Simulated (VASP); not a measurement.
# Si (R3) in VASP: single point with LDA

Aim: the single point of Si with LDA.

All numbers are computed with VASP 6.6.1; they aren't measurements. Logs are shortened: lines on timing, memory, paths and dates and some standing lists are left out, and cuts for length are marked.

### Step 1. The cell of the first run

Symmetry: R3, No. 146, trigonal system. The conventional cell has a = 9.319 Å, b = 9.319 Å, c = 5.577 Å, α = 90.00°, β = 90.00°, γ = 120.00°. Within 3.1 Å of Si (site symmetry 1) lie 4 Si at 2.35 to 2.37 Å. Within 3.1 Å of Si (site symmetry 1) lie 4 Si at 2.34 to 2.35 Å. Within 3.2 Å of Si (site symmetry 3) lie 5 Si at 2.35 to 3.17 Å. Si (site symmetry 3) has 5 Si at 2.34 to 3.17 Å within 3.2 Å.

### Step 2. Single point, LDA (atoms displaced along a vibrational mode)

File INCAR:

```
SYSTEM = Si
ALGO = Normal
EDIFF = 1E-6
ENCUT = 520
ISIF = 2
ISMEAR = 0
LASPH = .True.
LCHARG = .True.
LELF = .True.
LREAL = .False.
LVHAR = .True.
LWAVE = .False.
NBANDS = 26
NELM = 100
PREC = Accurate
SIGMA = 0.15
```

File KPOINTS:

```
k-points
0
Gamma
  12 12 12
  0 0 0
```

File POSCAR:

```
Si
1.0
    4.6594203132      2.6901175721      1.8589531703
   -4.6594203132      2.6901175721      1.8589531703
    0.0000000000     -5.3802351441      1.8589531703
Si
8
Direct
    0.0222754768      0.7115080424      0.5226613426
    0.9761878384      0.2686846270      0.4717858144
    0.7290120892      0.7290120892      0.7290120892
    0.2686846270      0.4717858144      0.9761878384
    0.4717858144      0.9761878384      0.2686846270
    0.7115080424      0.5226613426      0.0222754768
    0.2978847690      0.2978847690      0.2978847690
    0.5226613426      0.0222754768      0.7115080424
```

Potentials or basis: VASP PAW LDA potentials, release 64 (Si).

The run is started by

```
> cat potpaw_LDA.64/Si/POTCAR > POTCAR
> mpirun -np 1 vasp_std > vasp.out
```

OUTCAR:

```text
SYSTEM = Si
   EDIFF = 1E-6
   ENCUT = 520
   ISIF = 2
   ISMEAR = 0
   LASPH = .True.
   LREAL = .False.
   NELM = 100
   PREC = Accurate

 ion  position               nearest neighbor table
   1  0.022  0.712  0.523-   2 2.35   3 2.35   6 2.37   8 2.37
   2  0.976  0.269  0.472-   7 2.34   1 2.35   4 2.35   5 2.35
   3  0.729  0.729  0.729-   6 2.35   1 2.35   8 2.35   7 2.40
   4  0.269  0.472  0.976-   7 2.34   6 2.35   2 2.35   5 2.35
   5  0.472  0.976  0.269-   7 2.34   8 2.35   4 2.35   2 2.35
   6  0.712  0.523  0.022-   4 2.35   3 2.35   1 2.37   8 2.37
   7  0.298  0.298  0.298-   4 2.34   2 2.34   5 2.34   3 2.40
   8  0.523  0.022  0.712-   5 2.35   3 2.35   6 2.37   1 2.37

  LATTYP: Found a trigonal (rhomboedric) cell.
 ALAT       =     5.6923314289
 COS(alpha) =    -0.3400265905

  Lattice vectors:

 A1 = (   4.6594203132,   2.6901175721,   1.8589531703)
 A2 = (  -4.6594203132,   2.6901175721,   1.8589531703)
 A3 = (   0.0000000000,  -5.3802351441,   1.8589531703)

Analysis of symmetry for initial positions (statically):
=====================================================================
 Subroutine PRICEL returns:
 Original cell was already a primitive cell.

 Routine SETGRP: Setting up the symmetry group for a
 trigonal (rhombohedral) supercell.

 Subroutine GETGRP returns: Found  3 space group operations
 (whereof  3 operations were pure point group operations)
 out of a pool of 12 trial point group operations.

The static configuration has the point symmetry C_3 .

Analysis of symmetry for dynamics (positions and initial velocities):
=====================================================================
 Subroutine PRICEL returns:
 Original cell was already a primitive cell.

 Routine SETGRP: Setting up the symmetry group for a
 trigonal (rhombohedral) supercell.

 Subroutine GETGRP returns: Found  3 space group operations
 (whereof  3 operations were pure point group operations)
 out of a pool of 12 trial point group operations.

The dynamic configuration has the point symmetry C_3 .

 Subroutine INISYM returns: Found  3 space group operations
 (whereof  3 operations are pure point group operations),
 and found     1 'primitive' translations

----------------------------------------------------------------------------------------

                                     Primitive cell

  volume of cell :     139.8050

  direct lattice vectors                    reciprocal lattice vectors
     4.659420313  2.690117572  1.858953170     0.107309486  0.061955161  0.179312389
    -4.659420313  2.690117572  1.858953170    -0.107309486  0.061955161  0.179312389
     0.000000000 -5.380235144  1.858953170     0.000000000 -0.123910322  0.179312389

  length of vectors
     5.692331429  5.692331429  5.692331429     0.217960319  0.217960319  0.217960319

  position of ions in fractional coordinates (direct lattice)
     0.022275477  0.711508042  0.522661343
     0.976187838  0.268684627  0.471785814
     0.729012089  0.729012089  0.729012089
     0.268684627  0.471785814  0.976187838
     0.471785814  0.976187838  0.268684627
     0.711508042  0.522661343  0.022275477
     0.297884769  0.297884769  0.297884769
     0.522661343  0.022275477  0.711508042

  ion indices of the primitive-cell ions
   primitive index   ion index
                 1           1
                 2           2
                 3           3
                 4           4
                 5           5
                 6           6
                 7           7
                 8           8

----------------------------------------------------------------------------------------

 KPOINTS: k-points

Automatic generation of k-mesh.
 Grid dimensions read from file:
 generate k-points for:   12   12   12

 Generating k-lattice:

  Cartesian coordinates                     Fractional coordinates (reciprocal lattice)
     0.008942457  0.005162930  0.014942699     0.083333333  0.000000000 -0.000000000
    -0.008942457  0.005162930  0.014942699     0.000000000  0.083333333 -0.000000000
     0.000000000 -0.010325860  0.014942699     0.000000000  0.000000000  0.083333333

  Length of vectors
     0.018163360  0.018163360  0.018163360

  Shift w.r.t. Gamma in fractional coordinates (k-lattice)
     0.000000000  0.000000000  0.000000000

 Subroutine IBZKPT returns following result:
 ===========================================

 Found    294 irreducible k-points:

 Following reciprocal coordinates:
            Coordinates               Weight
  0.000000  0.000000  0.000000      1.000000
  0.083333  0.000000  0.000000      6.000000
  0.166667  0.000000  0.000000      6.000000
  0.250000  0.000000  0.000000      6.000000
  0.333333  0.000000  0.000000      6.000000
  0.416667  0.000000  0.000000      6.000000
[... 16 lines left out ...]
 -0.250000  0.083333  0.000000      6.000000
  0.250000 -0.000000 -0.083333      6.000000
 [... further k-points ...]
   k-points           NKPTS =    294   k-points in BZ     NKDIM =    294   number of bands    NBANDS=     26
   number of dos      NEDOS =    301   number of ions     NIONS =      8
   total plane-waves  NPLWV =  74088
   dimension x,y,z NGX =    42 NGY =   42 NGZ =   42
   dimension x,y,z NGXF=    84 NGYF=   84 NGZF=   84
   ions per type =               8
   NGX,Y,Z   is equivalent  to a cutoff of  12.27, 12.27, 12.27 a.u.
   NGXF,Y,Z  is equivalent  to a cutoff of  24.53, 24.53, 24.53 a.u.
 SYSTEM =  Si
   PREC   = accura    normal or accurate (medium, high low for compatibility)
   ISTART =      0    job   : 0-new  1-cont  2-samecut
   ICHARG =      2    charge: 1-file 2-atom 10-const
   ISPIN  =      1    spin polarized calculation?
   LNONCOLLINEAR =      F non collinear calculations
   LSORBIT =      F    spin-orbit coupling
   LASPH  =      T    aspherical Exc in radial PAW
   ENCUT  =  520.0 eV  38.22 Ry    6.18 a.u.  10.58 10.58 10.58*2*pi/ulx,y,z
   NELM   =    100;   NELMIN=  2; NELMDL= -5     # of ELM steps
   EDIFF  = 0.1E-05   stopping-criterion for ELM
   LREAL  =      F    real-space projection
   EDIFFG = 0.1E-04   stopping-criterion for IOM
   NSW    =      0    number of steps for IOM
   IBRION =     -1    ionic relax: 0-MD 1-quasi-New 2-CG
   NFREE  =      0    steps in history (QN), initial steepest desc. (CG)
   ISIF   =      2    stress and relaxation
   ISYM   =      2    0-nonsym 1-usesym 2-fastsym
   POTIM  = 0.5000    time-step for ionic-motion
   TEBEG  =    0.0;   TEEND  =   0.0 temperature during run
   PSTRESS=    0.0 pullay stress
   NELECT =      32.0000    total number of electrons
   NUPDOWN=      -1.0000    fix difference up-down
   EMIN   =  10.00;   EMAX   =-10.00  energy-range for DOS
   EFERMI =   0.00;   METHOD = LEGACY
   ISMEAR =     0;   SIGMA  =   0.15  broadening in eV -4-tet -1-fermi 0-gaus
   EFERMI_NEDOS =   21; number of points for ismear=-14 and -15
   IALGO  =     38    algorithm
   IMIX   =      4    mixing-type and parameters
     AMIX     =   0.40;   BMIX     =  1.00
     AMIX_MAG =   1.60;   BMIX_MAG =  1.00
  volume/ion in A,a.u.               =      17.48       117.93
  Fermi-wavevector in a.u.,A,eV,Ry     =   1.001422  1.892414 13.644553  1.002846
  Thomas-Fermi vector in A             =   2.133843
   LORBIT       =      0    0 simple, 1 ext, 2 COOP (PROOUT), +10 PAW based schemes
   GGA     = CA    functional components
   LHFCALC =     F    Hartree Fock is set to
   AEXX    =    0.0000 exact exchange contribution
   IVDW    =     0    specifies the selected vdW correction
   LEPSILON=     F    determine dielectric tensor
   LRPA    =     F    only Hartree local field effects (RPA)
 non-spin polarized calculation
 Gauss-broadening in eV      SIGMA  =   0.15
  energy-cutoff  :      520.00
  volume of cell :      139.81
 maximum number of plane-waves:      3786
   NGX = 21   NGY = 21   NGZ = 21

 number of electron      32.0000000 magnetization

 Free energy of the ion-electron system (eV)
  ---------------------------------------------------
  ext. energy  EPLUGINS =         0.00000000
  ---------------------------------------------------
  free energy    TOTEN  =       -46.70032963 eV

  energy without entropy =      -46.69454941  energy(sigma->0) =      -46.69743952

 E-fermi :   7.5240     XC(G=0): -10.2906

 val. band max:        7.5184813695   @ k =   0.4167   0.0833   0.0000
 cond. band min:       7.5324227028   @ k =  -0.0833   0.5000   0.0833
 fundamental gap:      0.0139413334
 Fermi energy:         7.5239836796

 k-point     1 :       0.0000    0.0000    0.0000
  band No.  band energies     occupation
      1      -5.4632      2.00000
      2      -0.8658      2.00000
      3      -0.4309      2.00000
      4      -0.4309      2.00000
      5      -0.2152      2.00000
      6       0.9059      2.00000
[... 18 lines left out ...]
     25      12.8038      0.00000
     26      13.1941      0.00000

 k-point     2 :       0.0833    0.0000    0.0000
  band No.  band energies     occupation
      1      -5.4196      2.00000
      2      -0.9762      2.00000
      3      -0.6671      2.00000
      4      -0.4775      2.00000
      5      -0.2623      2.00000
      6       0.8865      2.00000
[... 18 lines left out ...]
     25      12.7279      0.00000
     26      13.0515      0.00000

 k-point     3 :       0.1667    0.0000    0.0000
  band No.  band energies     occupation
      1      -5.2893      2.00000
      2      -1.3801      2.00000
      3      -1.0189      2.00000
      4      -0.6235      2.00000
      5      -0.3383      2.00000
      6       0.7558      2.00000
[... 18 lines left out ...]
     25      12.5724      0.00000
     26      12.7055      0.00000

 k-point     4 :       0.2500    0.0000    0.0000
  band No.  band energies     occupation
      1      -5.0750      2.00000
      2      -2.0026      2.00000
      3      -1.2426      2.00000
      4      -0.8115      2.00000
      5      -0.4221      2.00000
      6       0.5875      2.00000
[... 18 lines left out ...]
     25      12.1480      0.00000
     26      12.5789      0.00000

 k-point     5 :       0.3333    0.0000    0.0000
  band No.  band energies     occupation
      1      -4.7833      2.00000
      2      -2.6344      2.00000
      3      -1.4072      2.00000
      4      -0.9743      2.00000
      5      -0.4998      2.00000
      6       0.4447      2.00000
[... 18 lines left out ...]
     25      12.1366      0.00000
     26      12.5494      0.00000

 k-point     6 :       0.4167    0.0000    0.0000
  band No.  band energies     occupation
      1      -4.4391      2.00000
      2      -3.1948      2.00000
      3      -1.5103      2.00000
      4      -1.0800      2.00000
      5      -0.5547      2.00000
      6       0.3519      2.00000
[... 427 lines left out ...]
 k-point    21 :      -0.3333    0.0833   -0.0000
  band No.  band energies     occupation
      1      -4.9053      2.00000
      2      -2.3492      2.00000
      3      -1.4938      2.00000
      4      -0.9950      2.00000
      5      -0.3696      2.00000
      6       0.7205      2.00000
[... 18 lines left out ...]
     25      12.0263      0.00000
     26      12.3509      0.00000

 k-point    22 :       0.3333    0.0000   -0.0833
  band No.  band energies     occupation
      1      -4.9057      2.00000
      2      -2.3202      2.00000
      3      -1.5402      2.00000
      4      -1.0700      2.00000
      5      -0.2159      2.00000
      6       0.5824      2.00000
[... 18 lines left out ...]
     25      12.3081      0.00000
     26      12.9203      0.00000

 k-point    23 :      -0.2500    0.0833    0.0000
  band No.  band energies     occupation
      1      -5.1599      2.00000
      2      -1.7755      2.00000
      3      -1.2268      2.00000
      4      -0.8304      2.00000
      5      -0.3088      2.00000
      6       0.7362      2.00000
[... 18 lines left out ...]
     25      12.4775      0.00000
     26      12.6243      0.00000

 k-point    24 :       0.2500   -0.0000   -0.0833
  band No.  band energies     occupation
      1      -5.1600      2.00000
      2      -1.6933      2.00000
      3      -1.3799      2.00000
      4      -0.8300      2.00000
      5      -0.2225      2.00000
      6       0.7319      2.00000
[... 18 lines left out ...]
     25      12.4271      0.00000
     26      12.6900      0.00000

 [... further k-points ...]

------------------------ aborting loop because EDIFF is reached ----------------------------------------

  FORCE on cell =-STRESS in cart. coord.  units (eV):
  Direction    XX          YY          ZZ          XY          YZ          ZX
  --------------------------------------------------------------------------------------
  -------------------------------------------------------------------------------------
  Total       -0.0807576     -0.0807576     -0.0208771      0.0000000     -0.0000000      0.0000000
  in kB       -0.9254887     -0.9254887     -0.2392537      0.0000000     -0.0000000      0.0000000
  external PRESSURE =      -0.6967437 kB  Pullay stress =       0.0000000 kB

 VOLUME and BASIS-vectors are now :
 -----------------------------------------------------------------------------
  energy-cutoff  :      520.00
  volume of cell :      139.81
      direct lattice vectors                 reciprocal lattice vectors
     4.659420313  2.690117572  1.858953170     0.107309486  0.061955161  0.179312389
    -4.659420313  2.690117572  1.858953170    -0.107309486  0.061955161  0.179312389
     0.000000000 -5.380235144  1.858953170     0.000000000 -0.123910322  0.179312389

 POSITION                                       TOTAL-FORCE (eV/Angst)
 -----------------------------------------------------------------------------------
     -3.21142     -0.83808      2.33567        -0.088383      0.028999      0.045093
      3.29655      0.81053      3.19119        -0.044243      0.014321      0.033385
      0.00000      0.00000      4.06560        -0.000000     -0.000000     -0.100530
     -0.94633     -3.26017      3.19119         0.034524      0.031155      0.033385
     -2.35022      2.44963      3.19119         0.009719     -0.045476      0.033385
      0.87992      3.20021      2.33567         0.069305      0.062043      0.045093
      0.00000      0.00000      1.66126        -0.000000     -0.000000     -0.134905
      2.33151     -2.36214      2.33567         0.019078     -0.091042      0.045093
 -----------------------------------------------------------------------------------
    total drift:                                0.000000      0.000000     -0.000049

  FREE ENERGIE OF THE ION-ELECTRON SYSTEM (eV)
  ---------------------------------------------------
  free  energy   TOTEN  =       -46.7003296322 eV

  energy  without entropy=      -46.6945494052  energy(sigma->0) =      -46.69743952
```

Run time: 6.9 min. Hardware: 1 thread of Intel Xeon 6975P-C (Granite Rapids), shared host; peak memory 0.72 GiB.

What came out:

```
Free energy            : -46.7003 eV
Pressure               : -0.1 GPa
Largest force          : 0.135 eV/Å
Band gap on the k mesh : zero (bands 16 and 17 overlap by 0.35 eV)
```

Forces on the atoms (eV/Å):
```
Si  -0.088  0.029  0.045
Si  -0.044  0.014  0.033
Si   0.000  0.000 -0.101
Si   0.035  0.031  0.033
Si   0.010 -0.045  0.033
Si   0.069  0.062  0.045
Si   0.000  0.000 -0.135
Si   0.019 -0.091  0.045
```

Caveat: the cell differs from its parent crystal (atoms displaced along a vibrational mode); semilocal functionals underestimate gaps, and a narrow one can read as zero.
